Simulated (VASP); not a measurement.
Co:

```
Co
1.0
     0.00000    2.46343    2.46343
     2.46343    0.00000    2.46343
     2.46343    2.46343    0.00000
Co
2
Cartesian
  0.6159 0.6159 0.6159
  4.3110 4.3110 4.3110
```

```yaml
Program: VASP 6.6.1
Task: relaxation of cell and atoms
Functional: BLYP
Potentials_or_basis: VASP PAW PBE potentials, release 64 (Co)
Cutoff: 600 eV
k_mesh: 11 × 11 × 11
Occupations: fermi-dirac, width 0.1 eV
Spin: no spin polarisation
```

At the start: pressure 5.1 GPa; volume 14.95 Å³/atom.

Task: How do energy, volume and symmetry change on relaxing?

Result: Over 3 steps the energy falls by 9.6 meV/atom and the volume is 15.58 Å³/atom (+4.2 %); space group Fd-3m (No. 227, to 0.05 Å).

The path:
```
step  energy change (eV)  largest force (eV/Å)  pressure (GPa)  volume (Å³)
   1              0.0000                0.0000            5.11        29.90
   2             -0.0118                0.0000           -2.77        32.01
   3             -0.0193                0.0000            0.02        31.16
```

Final structure:
```
Co
1.0
     0.00000    2.49770    2.49770
     2.49770    0.00000    2.49770
     2.49770    2.49770    0.00000
Co
2
Direct
  0.12500 0.12500 0.12500
  0.87500 0.87500 0.87500
```

Caveat: the PAW data sets were made with another functional, which shifts forces and pressure a little; the run has no spin polarisation.

Time and hardware: the BLYP cell relaxation behind this (2 atoms in its input) took 50 s (wall time) on one MPI rank of Intel Xeon 6975P-C. The command was `mpirun -np 1 vasp_std > vasp.out`. The host was shared with other jobs.
